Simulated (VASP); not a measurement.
# Zr3S2 (Pmmm) in VASP: single point with PBE

Aim: the single point of Zr3S2 with PBE.

Everything below comes from runs of VASP 6.6.1. Logs are shortened: lines on timing, memory, paths and dates and some standing lists are left out, and cuts for length are marked.

## (1) The cell of the first run

Symmetry: Pmmm, No. 47, orthorhombic system. The conventional cell has a = 5.187 Å, b = 5.205 Å, c = 5.409 Å, α = 90.00°, β = 90.00°, γ = 90.00°. Within 3.4 Å of Zr (site symmetry mmm) lie 2 S at 2.59 Å and 2 Zr at 2.70 Å. Within 3.4 Å of Zr (site symmetry mmm) lie 2 Zr at 2.59 Å and 2 S at 2.70 Å. Within 3.4 Å of Zr (site symmetry mmm) lie 4 Zr at 2.59 to 2.70 Å. Within 3.4 Å of S (site symmetry mmm) lie 2 S at 2.60 Å. S (site symmetry mmm) has 4 Zr at 2.59 to 2.70 Å and 2 S at 2.60 Å within 3.4 Å.

The cell was generated, and may not be a known phase.

## (2) Single point, PBE

Contents of INCAR:

```
SYSTEM = Zr3S2
PREC = Accurate
ENCUT = 500
EDIFF = 1E-6
ISMEAR = 0
SIGMA = 0.2
LREAL = .FALSE.
LASPH = .TRUE.
NELM = 120
ALGO = Normal
ISIF = 2
LWAVE = .FALSE.
LCHARG = .FALSE.
GGA = PE
NBANDS = 32
GGA_COMPAT = .FALSE.
```

Contents of KPOINTS:

```
regular mesh
0
G
  4 3 3
  0 0 0
```

Contents of POSCAR:

```
Zr3S2
1.0
    5.1866358842      0.0000000000      0.0000000000
    0.0000000000      5.2049717222      0.0000000000
    0.0000000000      0.0000000000      5.4088805851
Zr S
3 2
Direct
    0.0000000000      0.0000000000      0.5000000000
    0.5000000000      0.0000000000      0.0000000000
    0.0000000000      0.0000000000      0.0000000000
    0.5000000000      0.5000000000      0.5000000000
    0.5000000000      0.0000000000      0.5000000000
```

Potentials or basis: VASP PAW PBE potentials, release 64 (Zr_sv, S).

Run with:

```console
$ cat potpaw_PBE.64/Zr_sv/POTCAR potpaw_PBE.64/S/POTCAR > POTCAR
$ mpirun -np 1 vasp_std > vasp.out
```

OUTCAR:

```text
SYSTEM = Zr3S2
   PREC = Accurate
   ENCUT = 500
   EDIFF = 1E-6
   ISMEAR = 0
   LREAL = .FALSE.
   LASPH = .TRUE.
   NELM = 120
   ISIF = 2
   GGA = PE

 ion  position               nearest neighbor table
   1  0.000  0.000  0.500-   5 2.59   5 2.59   3 2.70   3 2.70   2 3.75   2 3.75   2 3.75   2 3.75

   2  0.500  0.000  0.000-   3 2.59   3 2.59   5 2.70   5 2.70   1 3.75   1 3.75   1 3.75   1 3.75

   3  0.000  0.000  0.000-   2 2.59   2 2.59   1 2.70   1 2.70
   4  0.500  0.500  0.500-   5 2.60   5 2.60
   5  0.500  0.000  0.500-   1 2.59   1 2.59   4 2.60   4 2.60   2 2.70   2 2.70

  LATTYP: Found a simple orthorhombic cell.
 ALAT       =     5.1866358842
 B/A-ratio  =     1.0035352083
 C/A-ratio  =     1.0428494897

  Lattice vectors:

 A1 = (   5.1866358842,   0.0000000000,   0.0000000000)
 A2 = (   0.0000000000,   5.2049717222,   0.0000000000)
 A3 = (   0.0000000000,   0.0000000000,   5.4088805851)

Analysis of symmetry for initial positions (statically):
=====================================================================
 Subroutine PRICEL returns:
 Original cell was already a primitive cell.

 Routine SETGRP: Setting up the symmetry group for a
 simple orthorhombic supercell.

 Subroutine GETGRP returns: Found  8 space group operations
 (whereof  8 operations were pure point group operations)
 out of a pool of  8 trial point group operations.

The static configuration has the point symmetry D_2h.

Analysis of symmetry for dynamics (positions and initial velocities):
=====================================================================
 Subroutine PRICEL returns:
 Original cell was already a primitive cell.

 Routine SETGRP: Setting up the symmetry group for a
 simple orthorhombic supercell.

 Subroutine GETGRP returns: Found  8 space group operations
 (whereof  8 operations were pure point group operations)
 out of a pool of  8 trial point group operations.

The dynamic configuration has the point symmetry D_2h.

 Subroutine INISYM returns: Found  8 space group operations
 (whereof  8 operations are pure point group operations),
 and found     1 'primitive' translations

----------------------------------------------------------------------------------------

                                     Primitive cell

  volume of cell :     146.0197

  direct lattice vectors                    reciprocal lattice vectors
     5.186635884  0.000000000  0.000000000     0.192803201  0.000000000  0.000000000
     0.000000000  5.204971722  0.000000000     0.000000000  0.192124002  0.000000000
     0.000000000  0.000000000  5.408880585     0.000000000  0.000000000  0.184881138

  length of vectors
     5.186635884  5.204971722  5.408880585     0.192803201  0.192124002  0.184881138

  position of ions in fractional coordinates (direct lattice)
     0.000000000  0.000000000  0.500000000
     0.500000000  0.000000000  0.000000000
     0.000000000  0.000000000  0.000000000
     0.500000000  0.500000000  0.500000000
     0.500000000  0.000000000  0.500000000

  ion indices of the primitive-cell ions
   primitive index   ion index
                 1           1
                 2           2
                 3           3
                 4           4
                 5           5

----------------------------------------------------------------------------------------

 KPOINTS: regular mesh

Automatic generation of k-mesh.
 Grid dimensions read from file:
 generate k-points for:    4    3    3

 Generating k-lattice:

  Cartesian coordinates                     Fractional coordinates (reciprocal lattice)
     0.048200800  0.000000000  0.000000000     0.250000000  0.000000000  0.000000000
     0.000000000  0.064041334  0.000000000     0.000000000  0.333333333  0.000000000
     0.000000000  0.000000000  0.061627046     0.000000000  0.000000000  0.333333333

  Length of vectors
     0.048200800  0.064041334  0.061627046

  Shift w.r.t. Gamma in fractional coordinates (k-lattice)
     0.000000000  0.000000000  0.000000000

 Subroutine IBZKPT returns following result:
 ===========================================

 Found     12 irreducible k-points:

 Following reciprocal coordinates:
            Coordinates               Weight
  0.000000  0.000000  0.000000      1.000000
  0.250000  0.000000  0.000000      2.000000
  0.500000  0.000000  0.000000      1.000000
  0.000000  0.333333  0.000000      2.000000
  0.250000  0.333333  0.000000      4.000000
  0.500000  0.333333  0.000000      2.000000
  0.000000  0.000000  0.333333      2.000000
  0.250000  0.000000  0.333333      4.000000
  0.500000  0.000000  0.333333      2.000000
  0.000000  0.333333  0.333333      4.000000
  0.250000  0.333333  0.333333      8.000000
  0.500000  0.333333  0.333333      4.000000
   k-points           NKPTS =     12   k-points in BZ     NKDIM =     12   number of bands    NBANDS=     32
   number of dos      NEDOS =    301   number of ions     NIONS =      5
   total plane-waves  NPLWV =  64000
   dimension x,y,z NGX =    40 NGY =   40 NGZ =   40
   dimension x,y,z NGXF=    80 NGYF=   80 NGZF=   80
   ions per type =               3   2
   NGX,Y,Z   is equivalent  to a cutoff of  12.82, 12.78, 12.29 a.u.
   NGXF,Y,Z  is equivalent  to a cutoff of  25.64, 25.55, 24.59 a.u.
 SYSTEM =  Zr3S2
   PREC   = accura    normal or accurate (medium, high low for compatibility)
   ISTART =      0    job   : 0-new  1-cont  2-samecut
   ICHARG =      2    charge: 1-file 2-atom 10-const
   ISPIN  =      1    spin polarized calculation?
   LNONCOLLINEAR =      F non collinear calculations
   LSORBIT =      F    spin-orbit coupling
   LASPH  =      T    aspherical Exc in radial PAW
   ENCUT  =  500.0 eV  36.75 Ry    6.06 a.u.   9.46  9.49  9.86*2*pi/ulx,y,z
   NELM   =    120;   NELMIN=  2; NELMDL= -5     # of ELM steps
   EDIFF  = 0.1E-05   stopping-criterion for ELM
   LREAL  =      F    real-space projection
   EDIFFG = 0.1E-04   stopping-criterion for IOM
   NSW    =      0    number of steps for IOM
   IBRION =     -1    ionic relax: 0-MD 1-quasi-New 2-CG
   NFREE  =      0    steps in history (QN), initial steepest desc. (CG)
   ISIF   =      2    stress and relaxation
   ISYM   =      2    0-nonsym 1-usesym 2-fastsym
   POTIM  = 0.5000    time-step for ionic-motion
   TEBEG  =    0.0;   TEEND  =   0.0 temperature during run
   PSTRESS=    0.0 pullay stress
   NELECT =      48.0000    total number of electrons
   NUPDOWN=      -1.0000    fix difference up-down
   EMIN   =  10.00;   EMAX   =-10.00  energy-range for DOS
   EFERMI =   0.00;   METHOD = LEGACY
   ISMEAR =     0;   SIGMA  =   0.20  broadening in eV -4-tet -1-fermi 0-gaus
   EFERMI_NEDOS =   21; number of points for ismear=-14 and -15
   IALGO  =     38    algorithm
   IMIX   =      4    mixing-type and parameters
     AMIX     =   0.40;   BMIX     =  1.00
     AMIX_MAG =   1.60;   BMIX_MAG =  1.00
  volume/ion in A,a.u.               =      29.20       197.08
  Fermi-wavevector in a.u.,A,eV,Ry     =   1.129843  2.135094 17.368449  1.276545
  Thomas-Fermi vector in A             =   2.266538
   LORBIT       =      0    0 simple, 1 ext, 2 COOP (PROOUT), +10 PAW based schemes
   GGA     = PE    functional components
   LHFCALC =     F    Hartree Fock is set to
   AEXX    =    0.0000 exact exchange contribution
   IVDW    =     0    specifies the selected vdW correction
   LEPSILON=     F    determine dielectric tensor
   LRPA    =     F    only Hartree local field effects (RPA)
 non-spin polarized calculation
 Gauss-broadening in eV      SIGMA  =   0.20
  energy-cutoff  :      500.00
  volume of cell :      146.02
 maximum number of plane-waves:      3719
 NGX is ok and might be reduce to    40

 number of electron      47.9999998 magnetization

 Free energy of the ion-electron system (eV)
  ---------------------------------------------------
  ext. energy  EPLUGINS =         0.00000000
  ---------------------------------------------------
  free energy    TOTEN  =       -30.04707376 eV

  energy without entropy =      -29.95918255  energy(sigma->0) =      -30.00312815

 E-fermi :   4.9155     XC(G=0):  -8.9268

 val. band max:        4.8874250310   @ k =   0.2500   0.3333   0.3333
 cond. band min:       4.9343281937   @ k =   0.0000   0.3333   0.3333
 fundamental gap:      0.0469031627
 Fermi energy:         4.9154513758

 k-point     1 :       0.0000    0.0000    0.0000
  band No.  band energies     occupation
      1     -44.3295      2.00000
      2     -44.2492      2.00000
      3     -43.2892      2.00000
      4     -23.2626      2.00000
      5     -22.8715      2.00000
      6     -22.5072      2.00000
[... 24 lines left out ...]
     31       7.8689      0.00000
     32       7.9548      0.00000

 k-point     2 :       0.2500    0.0000    0.0000
  band No.  band energies     occupation
      1     -44.3067      2.00000
      2     -44.2508      2.00000
      3     -43.3163      2.00000
      4     -22.9253      2.00000
      5     -22.8486      2.00000
      6     -22.4879      2.00000
[... 24 lines left out ...]
     31       7.2685      0.00000
     32       7.4554      0.00000

 k-point     3 :       0.5000    0.0000    0.0000
  band No.  band energies     occupation
      1     -44.2793      2.00000
      2     -44.2558      2.00000
      3     -43.3445      2.00000
      4     -22.8231      2.00000
      5     -22.4972      2.00000
      6     -22.4617      2.00000
[... 24 lines left out ...]
     31       6.9267      0.00000
     32       7.0278      0.00000

 k-point     4 :       0.0000    0.3333    0.0000
  band No.  band energies     occupation
      1     -44.3295      2.00000
      2     -44.2491      2.00000
      3     -43.2892      2.00000
      4     -23.2625      2.00000
      5     -22.8714      2.00000
      6     -22.5087      2.00000
[... 234 lines left out ...]
     31       7.1978      0.00000
     32       7.4249      0.00000

 k-point    11 :       0.2500    0.3333    0.3333
  band No.  band energies     occupation
      1     -44.2878      2.00000
      2     -44.2553      2.00000
      3     -43.3345      2.00000
      4     -22.9088      2.00000
      5     -22.5275      2.00000
      6     -22.4722      2.00000
[... 24 lines left out ...]
     31       6.9420      0.00000
     32       7.2052      0.00000

 k-point    12 :       0.5000    0.3333    0.3333
  band No.  band energies     occupation
      1     -44.2638      2.00000
      2     -44.2557      2.00000
      3     -43.3639      2.00000
      4     -22.5378      2.00000
      5     -22.4499      2.00000
      6     -22.4467      2.00000
[... 24 lines left out ...]
     31       6.9058      0.00000
     32       6.9553      0.00000

------------------------ aborting loop because EDIFF is reached ----------------------------------------

  FORCE on cell =-STRESS in cart. coord.  units (eV):
  Direction    XX          YY          ZZ          XY          YZ          ZX
  --------------------------------------------------------------------------------------
  -------------------------------------------------------------------------------------
  Total        0.2722795     -0.1799518     -0.0153584     -0.0000000      0.0000000      0.0000000
  in kB        2.9875421     -1.9744910     -0.1685176     -0.0000000      0.0000000      0.0000000
  external PRESSURE =       0.2815112 kB  Pullay stress =       0.0000000 kB

 VOLUME and BASIS-vectors are now :
 -----------------------------------------------------------------------------
  energy-cutoff  :      500.00
  volume of cell :      146.02
      direct lattice vectors                 reciprocal lattice vectors
     5.186635884  0.000000000  0.000000000     0.192803201  0.000000000  0.000000000
     0.000000000  5.204971722  0.000000000     0.000000000  0.192124002  0.000000000
     0.000000000  0.000000000  5.408880585     0.000000000  0.000000000  0.184881138

 POSITION                                       TOTAL-FORCE (eV/Angst)
 -----------------------------------------------------------------------------------
      0.00000      0.00000      2.70444         0.000000      0.000000      0.000000
      2.59332      0.00000      0.00000         0.000000      0.000000      0.000000
      0.00000      0.00000      0.00000         0.000000      0.000000      0.000000
      2.59332      2.60249      2.70444         0.000000      0.000000      0.000000
      2.59332      0.00000      2.70444         0.000000      0.000000      0.000000
 -----------------------------------------------------------------------------------
    total drift:                                0.000000      0.000000      0.000000

  FREE ENERGIE OF THE ION-ELECTRON SYSTEM (eV)
  ---------------------------------------------------
  free  energy   TOTEN  =       -30.0470737597 eV

  energy  without entropy=      -29.9591825500  energy(sigma->0) =      -30.00312815
```

Run time: 59 s. Hardware: 1 thread of Intel Xeon 8481C, shared host; peak memory 0.25 GiB.

Results:

* Free energy: -30.0471 eV
* Pressure: 0.0 GPa
* Band gap on the k mesh: zero (bands 24 and 25 overlap by 1.32 eV)

Levels at points of the mesh, in eV from the Fermi level:
```
           k point  band 21  band 22  band 23  band 24  band 25  band 26  band 27  band 28
(0.00, 0.00, 0.00)    -1.47    -1.23    -1.19    -1.15    -0.81     0.85     0.88     1.15
(0.50, 0.00, 0.00)    -0.87    -0.28     0.11     0.12     0.33     0.51     0.54     0.76
```

Caveat: the k points lie up to 0.40 Å⁻¹ apart, too coarse for converged energies and pressures of a metal.

The gap in the log of VASP goes by the Fermi energy; the results here count the filled bands.